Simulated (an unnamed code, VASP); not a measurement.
**Two plane-wave programs on Pt**

File INCAR:

```
ALGO = Normal ; EDIFF = 1E-6
ENCUT = 500 ; GGA = PE
GGA_COMPAT = F ; ISIF = 2
ISMEAR = 0 ; LASPH = T
LCHARG = T ; LELF = T
LREAL = F ; LVHAR = T
LWAVE = F ; NBANDS = 17
NELM = 120 ; PREC = Accurate
SIGMA = 0.15
```

The input KPOINTS:

```
k-points
0
Gamma
  24 24 24
```

File POSCAR:

```
Pt
1.0
    0.0000000000     -1.9850550544     -1.9850550544
   -1.9850550544      0.0000000000     -1.9850550544
    1.9850550544      1.9850550544     -3.9701101089
Pt
2
Direct
    0.5061698282      0.5061698282      0.5000000000
   -0.0061698282     -0.0061698282      0.0000000000
```

Input for the unnamed code:

```yaml
crystal:
  lattice:
    - [0.0, -1.9850550544, -1.9850550544]
    - [-1.9850550544, 0.0, -1.9850550544]
    - [1.9850550544, 1.9850550544, -3.9701101089]
  atoms:
    - { symbol: Pt, position: [0.5061698282, 0.5061698282, 0.5] }
    - { symbol: Pt, position: [-0.0061698282, -0.0061698282, 0.0] }
basis:
  ecutwfc: 420
kpoints:
  mp_grid: { grid: [24, 24, 24] }
hamiltonian:
  xc: pbe
scf:
  occupations: { method: gaussian, width: 0.15 }
output:
  forces: true
  stress: true
  eigenvalues: true
```

Change from the starting cell: mode 4 (89.5 1/cm) frozen in, largest displacement +0.030 Å.

Alike in both runs: task single point; functional PBE; k mesh 24 × 24 × 24; occupations gaussian, width 0.15 eV; no spin polarisation.

|  | VASP | unnamed code |
| --- | --- | --- |
| version | VASP 6.6.1 | unnamed code |
| potentials or method | VASP PAW PBE potentials, release 64 (Pt) | scalar-relativistic, plane waves, PAW |
| plane-wave cutoff (eV) | 500 | 420 |
| valence electrons in the cell | 20 | 36 |

```tsv
	VASP	unnamed code	unnamed code less VASP
gap on the k mesh at the Fermi level (eV)	none	none	-
pressure (GPa)	-0.3	0.2	+0.47
traceless stress, the component that is largest in VASP (GPa)	0.13	0.13	+0.001
rms of the force components (eV/Å)	0.097	0.098	+0.0009
```

Atom by atom the forces differ by 0.001 eV/Å (rms over components). A gap of «none» marks a metal or a gap that the smearing closes. VASP's potentials hold 20 valence electrons a cell and the unnamed code's 36, so a difference there can come from the potentials and not from the codes.

Neither program's run includes spin-orbit coupling.

Cost of the runs:

- unnamed code: 45 s of wall time on 2 threads of an Intel Xeon at 2.7 GHz, started by `dft run input.yaml --threads 2 --pin off --max-ram 5120MiB --backend cpu --events-out ev --progress --plain --runs-dir out`.

Each run was timed once on a host shared with other jobs, which can slow it. A run may also have computed things that aren't shown. The unnamed code was a development build. These times show the scale of the cost.
